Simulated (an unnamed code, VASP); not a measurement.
**LiNbO3: VASP beside the unnamed code**

File INCAR:

```
PREC = Accurate
ENCUT = 750
EDIFF = 1E-6
ISMEAR = 0
SIGMA = 0.01
LREAL = False
LASPH = True
NELM = 120
ALGO = Normal
ISIF = 2
LWAVE = False
LCHARG = False
GGA = PS
NBANDS = 45
GGA_COMPAT = False
```

Contents of KPOINTS:

```
regular mesh
0
Gamma
  6 6 6
```

The input POSCAR:

```
LiNbO3
1.0
    2.5758000000      1.4871388217      4.6230000005
   -2.5758000000      1.4871388217      4.6230000005
    0.0000000000     -2.9742776484      4.6229999989
Li Nb O
2 2 6
Direct
    0.7144871897      0.7144871897      0.7144871897
    0.2144871897      0.2144871897      0.2144871897
    0.9870572299      0.9870572299      0.9870572299
    0.4870572299      0.4870572299      0.4870572299
    0.2784959798      0.6397145334      0.9084300673
    0.6397145334      0.9084300673      0.2784959798
    0.9084300673      0.2784959798      0.6397145334
    0.4084300673      0.1397145334      0.7784959798
    0.7784959798      0.4084300673      0.1397145334
    0.1397145334      0.7784959798      0.4084300673
```

Input for the unnamed code:

```yaml
crystal:
  lattice:
    - [2.5758, 1.4871388217, 4.6230000005]
    - [-2.5758, 1.4871388217, 4.6230000005]
    - [0.0, -2.9742776484, 4.6229999989]
  atoms:
    - { symbol: Li, position: [0.7144871897, 0.7144871897, 0.7144871897] }
    - { symbol: Li, position: [0.2144871897, 0.2144871897, 0.2144871897] }
    - { symbol: Nb, position: [0.9870572299, 0.9870572299, 0.9870572299] }
    - { symbol: Nb, position: [0.4870572299, 0.4870572299, 0.4870572299] }
    - { symbol: O, position: [0.2784959798, 0.6397145334, 0.9084300673] }
    - { symbol: O, position: [0.6397145334, 0.9084300673, 0.2784959798] }
    - { symbol: O, position: [0.9084300673, 0.2784959798, 0.6397145334] }
    - { symbol: O, position: [0.4084300673, 0.1397145334, 0.7784959798] }
    - { symbol: O, position: [0.7784959798, 0.4084300673, 0.1397145334] }
    - { symbol: O, position: [0.1397145334, 0.7784959798, 0.4084300673] }
basis:
  ecutwfc: 420
  xc_grid: 2
kpoints:
  mp_grid: { grid: [6, 6, 6] }
hamiltonian:
  xc: pbesol
  pseudopotentials: { kind: paw, paw: { folder: soft_1 } }
scf:
  occupations: { method: fixed }
output:
  forces: true
  stress: true
  eigenvalues: true
  polarization: {}
```

Change from the starting cell: polar distortion scaled by 0.70.

Alike in both runs: task single point; functional PBEsol; k mesh 6 × 6 × 6; no spin polarisation.

```csv
,VASP,unnamed code
version,VASP 6.6.1,unnamed code
potentials or method,"VASP PAW PBE potentials, release 64 (Li_sv, Nb_sv, O)","scalar-relativistic, plane waves, PAW"
plane-wave cutoff (eV),750,420
occupations,"gaussian, width 0.01 eV",fixed
valence electrons in the cell,68,68
```

VASP gave:

- gap on the k mesh at the Fermi level (eV): 4.55
- least direct gap on the mesh (eV): 4.57
- pressure (GPa): 11.5
- traceless stress, the component that is largest in VASP (GPa): -7.60
- rms of the force components (eV/Å): 1.845

Problem. Which values does the unnamed code return?

Solution. gap on the k mesh at the Fermi level (eV): 4.56; least direct gap on the mesh (eV): 4.58; pressure (GPa): 11.5; traceless stress, the component that is largest in VASP (GPa): -7.32; rms of the force components (eV/Å): 1.795.

VASP's potentials were made for PBE, not for PBEsol, and the unnamed code warns of the same on its side. Atom by atom the forces differ by 0.050 eV/Å (rms over components).

Run times:

|  | VASP | unnamed code |
| --- | --- | --- |
| wall time | not given | 5.9 s |
| run on | 1 core | 8 threads |
| processor | virtual AMD Turin | Intel Xeon Platinum 8259CL (Skylake/Cascade Lake) |
| launch command | `mpirun -np 1 vasp_std > vasp.out` | `dft run input.yaml --threads 8 --pin off --max-ram 22528MiB --backend cpu --events-out ev --progress --plain --runs-dir out` |

Each run was timed once on a host shared with other jobs, which can slow it. A run may also have computed things that aren't shown. The unnamed code was a development build.
